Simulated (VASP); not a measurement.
# O (P-1) in VASP: single point with r2SCAN

Aim: the single point of O with r2SCAN.

Program: VASP 6.6.1. These are calculated values, not measurements. Logs are shortened: lines on timing, memory, paths and dates and some standing lists are left out, and cuts for length are marked.

## (1) The cell of the first run

The typed cell holds 2 atoms: a = 2.497 Å, b = 2.518 Å, c = 3.553 Å, α = 109.27°, β = 109.62°, γ = 89.56°.

## (2) Single point, r2SCAN

The input, POSCAR:

```
O
1.0
   -1.7588565741      1.7723380698     -0.0258687499
    1.7738012474      1.7872827430     -0.0383739458
    0.0036238994     -1.7228059328     -3.1078224958
O
2
Direct
   -0.1393141628     -0.1397436103     -0.0861454933
    0.6393141628      0.6397436103      0.0861454933
```

The input, INCAR.step1:

```
PREC = Accurate
ENCUT = 520
ISMEAR = 0
SIGMA = 0.15
LREAL = F
LASPH = T
NELM = 100
NBANDS = 13
GGA = PE
ALGO = Normal
EDIFF = 1E-4
LWAVE = T
LCHARG = F
```

The input, INCAR.step2:

```
PREC = Accurate
ENCUT = 520
EDIFF = 1E-6
ISMEAR = 0
SIGMA = 0.15
LREAL = F
LASPH = T
NELM = 100
ALGO = Normal
ISIF = 2
LWAVE = F
LCHARG = F
METAGGA = R2SCAN
LMIXTAU = T
NBANDS = 13
ISTART = 1
```

The input, KPOINTS:

```
regular mesh
0
Gamma
  14 14 14
```

Potentials or basis: VASP PAW PBE potentials, release 64 (O).

Run with:

```bash
> cat potpaw_PBE.64/O/POTCAR > POTCAR
> cp INCAR.step1 INCAR
> mpirun -np 1 vasp_std > vasp.out
> cp INCAR.step2 INCAR
> mpirun -np 1 vasp_std > vasp.out
```

OUTCAR:

```text
PREC = Accurate
   ENCUT = 520
   EDIFF = 1E-6
   ISMEAR = 0
   LREAL = F
   LASPH = T
   NELM = 100
   ISIF = 2
   METAGGA = R2SCAN
   ISTART = 1

 ion  position               nearest neighbor table
   1  0.861  0.860  0.914-   2 1.20   2 1.97
   2  0.639  0.640  0.086-   1 1.20   1 1.97

  LATTYP: Found a triclinic cell.
 ALAT       =     2.4970838741
 B/A-ratio  =     1.4147348443
 C/A-ratio  =     1.4230188971
 COS(alpha) =     0.0020647565
 COS(beta)  =     0.3357746825
 COS(gamma) =     0.7013142888

  Lattice vectors:

 A1 = (  -1.7588565741,   1.7723380698,  -0.0258687499)
 A2 = (  -3.5326578215,  -0.0149446732,   0.0125051959)
 A3 = (  -0.0036238994,   1.7228059328,   3.1078224958)

Analysis of symmetry for initial positions (statically):
=====================================================================
 Subroutine PRICEL returns:
 Original cell was already a primitive cell.

 Routine SETGRP: Setting up the symmetry group for a
 triclinic supercell.

 Subroutine GETGRP returns: Found  2 space group operations
 (whereof  1 operations were pure point group operations)
 out of a pool of  2 trial point group operations.

The static configuration has the point symmetry C_1 .
 The point group associated with its full space group is S_2 .

Analysis of symmetry for dynamics (positions and initial velocities):
=====================================================================
 Subroutine PRICEL returns:
 Original cell was already a primitive cell.

 Routine SETGRP: Setting up the symmetry group for a
 triclinic supercell.

 Subroutine GETGRP returns: Found  2 space group operations
 (whereof  1 operations were pure point group operations)
 out of a pool of  2 trial point group operations.

The dynamic configuration has the point symmetry C_1 .
 The point group associated with its full space group is S_2 .

 Subroutine INISYM returns: Found  2 space group operations
 (whereof  1 operations are pure point group operations),
 and found     1 'primitive' translations

----------------------------------------------------------------------------------------

                                     Primitive cell

  volume of cell :      19.7352

  direct lattice vectors                    reciprocal lattice vectors
    -1.758856574  1.772338070 -0.025868750    -0.284803946  0.279323996 -0.155173964
     1.773801247  1.787282743 -0.038373946     0.281358865  0.276982366 -0.153215715
     0.003623899 -1.722805933 -3.107822496    -0.001103450 -0.005745074 -0.318585232

  length of vectors
     2.497083874  2.518377062  3.553397540     0.428035210  0.423505723  0.318638939

  position of ions in fractional coordinates (direct lattice)
     0.860685837  0.860256390  0.913854507
     0.639314163  0.639743610  0.086145493

  ion indices of the primitive-cell ions
   primitive index   ion index
                 1           1
                 2           2

----------------------------------------------------------------------------------------

 KPOINTS: regular mesh

Automatic generation of k-mesh.
 Grid dimensions read from file:
 generate k-points for:   14   14   14

 Generating k-lattice:

  Cartesian coordinates                     Fractional coordinates (reciprocal lattice)
    -0.020343139  0.019951714 -0.011083855     0.071428571  0.000000000  0.000000000
     0.020097062  0.019784455 -0.010943980     0.000000000  0.071428571  0.000000000
    -0.000078818 -0.000410362 -0.022756088    -0.000000000 -0.000000000  0.071428571

  Length of vectors
     0.030573944  0.030250409  0.022759924

  Shift w.r.t. Gamma in fractional coordinates (k-lattice)
     0.000000000  0.000000000  0.000000000

 Subroutine IBZKPT returns following result:
 ===========================================

 Found   1376 irreducible k-points:

 Following reciprocal coordinates:
            Coordinates               Weight
  0.000000  0.000000  0.000000      1.000000
  0.071429  0.000000  0.000000      2.000000
  0.142857 -0.000000  0.000000      2.000000
  0.214286  0.000000  0.000000      2.000000
  0.285714 -0.000000  0.000000      2.000000
  0.357143 -0.000000 -0.000000      2.000000
[... 16 lines left out ...]
 -0.000000  0.142857  0.000000      2.000000
  0.071429  0.142857 -0.000000      2.000000
 [... further k-points ...]
   k-points           NKPTS =   1376   k-points in BZ     NKDIM =   1376   number of bands    NBANDS=     13
   number of dos      NEDOS =    301   number of ions     NIONS =      2
   total plane-waves  NPLWV =  11200
   dimension x,y,z NGX =    20 NGY =   20 NGZ =   28
   dimension x,y,z NGXF=    40 NGYF=   40 NGZF=   56
   ions per type =               2
   NGX,Y,Z   is equivalent  to a cutoff of  13.32, 13.20, 13.10 a.u.
   NGXF,Y,Z  is equivalent  to a cutoff of  26.63, 26.41, 26.20 a.u.
 SYSTEM =  unknown system
   PREC   = accura    normal or accurate (medium, high low for compatibility)
   ISTART =      1    job   : 0-new  1-cont  2-samecut
   ICHARG =      0    charge: 1-file 2-atom 10-const
   ISPIN  =      1    spin polarized calculation?
   LNONCOLLINEAR =      F non collinear calculations
   LSORBIT =      F    spin-orbit coupling
   LASPH  =      T    aspherical Exc in radial PAW
   ENCUT  =  520.0 eV  38.22 Ry    6.18 a.u.   4.64  4.68  6.61*2*pi/ulx,y,z
   NELM   =    100;   NELMIN=  2; NELMDL=  0     # of ELM steps
   EDIFF  = 0.1E-05   stopping-criterion for ELM
   LREAL  =      F    real-space projection
   EDIFFG = 0.1E-04   stopping-criterion for IOM
   NSW    =      0    number of steps for IOM
   IBRION =     -1    ionic relax: 0-MD 1-quasi-New 2-CG
   NFREE  =      0    steps in history (QN), initial steepest desc. (CG)
   ISIF   =      2    stress and relaxation
   ISYM   =      2    0-nonsym 1-usesym 2-fastsym
   POTIM  = 0.5000    time-step for ionic-motion
   TEBEG  =    0.0;   TEEND  =   0.0 temperature during run
   PSTRESS=    0.0 pullay stress
   NELECT =      12.0000    total number of electrons
   NUPDOWN=      -1.0000    fix difference up-down
   EMIN   =  10.00;   EMAX   =-10.00  energy-range for DOS
   EFERMI =   0.00;   METHOD = LEGACY
   ISMEAR =     0;   SIGMA  =   0.15  broadening in eV -4-tet -1-fermi 0-gaus
   EFERMI_NEDOS =   21; number of points for ismear=-14 and -15
   IALGO  =     38    algorithm
   IMIX   =      4    mixing-type and parameters
     AMIX     =   0.40;   BMIX     =  1.00
     AMIX_MAG =   1.60;   BMIX_MAG =  1.00
  volume/ion in A,a.u.               =       9.87        66.59
  Fermi-wavevector in a.u.,A,eV,Ry     =   1.386930  2.620918 26.171830  1.923575
  Thomas-Fermi vector in A             =   2.511199
   LORBIT       =      0    0 simple, 1 ext, 2 COOP (PROOUT), +10 PAW based schemes
   METAGGA = R2SCAN    functional components
   LHFCALC =     F    Hartree Fock is set to
   AEXX    =    0.0000 exact exchange contribution
   IVDW    =     0    specifies the selected vdW correction
   LEPSILON=     F    determine dielectric tensor
   LRPA    =     F    only Hartree local field effects (RPA)
 non-spin polarized calculation
 Gauss-broadening in eV      SIGMA  =   0.15
  energy-cutoff  :      520.00
  volume of cell :       19.74
 maximum number of plane-waves:       551
   NGX =  9   NGY =  9   NGZ = 13

 number of electron      11.9999995 magnetization

 Free energy of the ion-electron system (eV)
  ---------------------------------------------------
  ext. energy  EPLUGINS =         0.00000000
  ---------------------------------------------------
  free energy    TOTEN  =       -10.38657317 eV

  energy without entropy =      -10.37720261  energy(sigma->0) =      -10.38188789

 E-fermi :   1.5517     XC(G=0): -10.6217

 val. band max:        1.5493152010   @ k =  -0.3571   0.2857   0.3571
 cond. band min:       1.5543847983   @ k =   0.3571   0.2143   0.2857
 fundamental gap:      0.0050695973
 Fermi energy:         1.5517143253

 k-point     1 :       0.0000    0.0000    0.0000
  band No.  band energies     occupation
      1     -28.0602      2.00000
      2     -11.8240      2.00000
      3      -7.8763      2.00000
      4      -5.3722      2.00000
      5      -2.7985      2.00000
      6      -0.9539      2.00000
      7       0.6429      2.00000
      8      10.8781      0.00000
      9      12.8091      0.00000
     10      23.9215      0.00000
     11      24.7054      0.00000
     12      25.5578      0.00000
     13      25.9742      0.00000

 k-point     2 :       0.0714    0.0000    0.0000
  band No.  band energies     occupation
      1     -28.0162      2.00000
      2     -11.9335      2.00000
      3      -7.9217      2.00000
      4      -5.3660      2.00000
      5      -3.0932      2.00000
      6      -0.5875      2.00000
      7       0.7174      2.00000
      8      10.9043      0.00000
      9      12.8520      0.00000
     10      23.4106      0.00000
     11      24.4857      0.00000
     12      25.5238      0.00000
     13      26.2144      0.00000

 k-point     3 :       0.1429   -0.0000    0.0000
  band No.  band energies     occupation
      1     -27.8904      2.00000
      2     -12.2648      2.00000
      3      -8.0057      2.00000
      4      -5.3735      2.00000
      5      -3.5239      2.00000
      6      -0.1219      2.00000
      7       1.0780      1.99999
      8      10.9954      0.00000
      9      12.9838      0.00000
     10      22.1504      0.00000
     11      24.5808      0.00000
     12      25.4837      0.00000
     13      25.9861      0.00000

 k-point     4 :       0.2143    0.0000    0.0000
  band No.  band energies     occupation
      1     -27.7002      2.00000
      2     -12.7925      2.00000
      3      -8.0235      2.00000
      4      -5.4544      2.00000
      5      -3.7704      2.00000
      6      -0.0085      2.00000
      7       1.7475      0.06497
      8      11.1562      0.00000
      9      13.2295      0.00000
     10      20.8889      0.00000
     11      24.4283      0.00000
     12      25.3739      0.00000
     13      25.7711      0.00000

 k-point     5 :       0.2857   -0.0000    0.0000
  band No.  band energies     occupation
      1     -27.4773      2.00000
      2     -13.4197      2.00000
      3      -7.9115      2.00000
      4      -5.6473      2.00000
      5      -3.8234      2.00000
      6      -0.0663      2.00000
      7       2.4045      0.00000
      8      11.3283      0.00000
      9      13.6411      0.00000
     10      19.7800      0.00000
     11      23.8928      0.00000
     12      24.9756      0.00000
     13      26.1000      0.00000
[... 257 lines left out ...]
 k-point    22 :      -0.0714    0.0714   -0.0000
  band No.  band energies     occupation
      1     -27.9768      2.00000
      2     -11.9754      2.00000
      3      -8.0433      2.00000
      4      -5.5588      2.00000
      5      -2.9271      2.00000
      6      -0.4723      2.00000
      7       0.7962      2.00000
      8      10.9692      0.00000
      9      12.7634      0.00000
     10      23.0302      0.00000
     11      24.3933      0.00000
     12      25.8572      0.00000
     13      26.8054      0.00000

 k-point    23 :      -0.0000    0.1429    0.0000
  band No.  band energies     occupation
      1     -27.8995      2.00000
      2     -12.2642      2.00000
      3      -7.9881      2.00000
      4      -5.4014      2.00000
      5      -3.4358      2.00000
      6      -0.1885      2.00000
      7       1.0754      1.99999
      8      10.9779      0.00000
      9      12.9948      0.00000
     10      22.1021      0.00000
     11      24.6839      0.00000
     12      25.5839      0.00000
     13      25.8392      0.00000

 k-point    24 :       0.0714    0.1429   -0.0000
  band No.  band energies     occupation
      1     -27.8529      2.00000
      2     -12.4324      2.00000
      3      -7.8644      2.00000
      4      -5.1135      2.00000
      5      -4.1743      2.00000
      6       0.2980      2.00000
      7       1.0591      2.00000
      8      10.9199      0.00000
      9      13.2860      0.00000
     10      22.0700      0.00000
     11      23.6349      0.00000
     12      25.0775      0.00000
     13      26.6158      0.00000

 [... further k-points ...]

------------------------ aborting loop because EDIFF is reached ----------------------------------------

  FORCE on cell =-STRESS in cart. coord.  units (eV):
  Direction    XX          YY          ZZ          XY          YZ          ZX
  --------------------------------------------------------------------------------------
  -------------------------------------------------------------------------------------
  Total        4.2006235      5.0794540      0.5274371     -0.1708170      0.6786349     -0.0154197
  in kB      341.0219892    412.3686630     42.8192721    -13.8675470     55.0940622     -1.2518284
  external PRESSURE =     265.4033081 kB  Pullay stress =       0.0000000 kB

 VOLUME and BASIS-vectors are now :
 -----------------------------------------------------------------------------
  energy-cutoff  :      520.00
  volume of cell :       19.74
      direct lattice vectors                 reciprocal lattice vectors
    -1.758856574  1.772338070 -0.025868750    -0.284803946  0.279323996 -0.155173964
     1.773801247  1.787282743 -0.038373946     0.281358865  0.276982366 -0.153215715
     0.003623899 -1.722805933 -3.107822496    -0.001103450 -0.005745074 -0.318585232

 POSITION                                       TOTAL-FORCE (eV/Angst)
 -----------------------------------------------------------------------------------
      0.01541      1.48855     -2.89537        -0.002668      1.352067      0.636772
      0.01063      2.12807     -0.30881         0.002668     -1.352067     -0.636772
 -----------------------------------------------------------------------------------
    total drift:                               -0.000000      0.000000     -0.000000

  FREE ENERGIE OF THE ION-ELECTRON SYSTEM (eV)
  ---------------------------------------------------
  free  energy   TOTEN  =       -10.3865731708 eV

  energy  without entropy=      -10.3772026120  energy(sigma->0) =      -10.38188789
```

Wall time 11 min (1 thread of AMD EPYC 7R13, shared host); peak memory 0.35 GiB.

Results:

```yaml
Free_energy: -10.3866 eV
Pressure: 26.5 GPa
Largest_force: 1.495 eV/Å
Band_gap_on_the_k_mesh: zero (bands 6 and 7 overlap by 1.52 eV)
```

Forces on the atoms (eV/Å):
```
O   -0.003  1.352  0.637
O    0.003 -1.352 -0.637
```

Stress tensor (GPa, compression positive):
```
34.10 -1.39 -0.13
-1.39 41.24  5.51
-0.13  5.51  4.28
```

Caveat: the standard files for N, O and F lose accuracy on very short bonds; spin is off for a triplet molecule; the stress differs along the axes, from 4 to 41 GPa; the PAW data sets were made with another functional, which shifts forces and pressure a little.
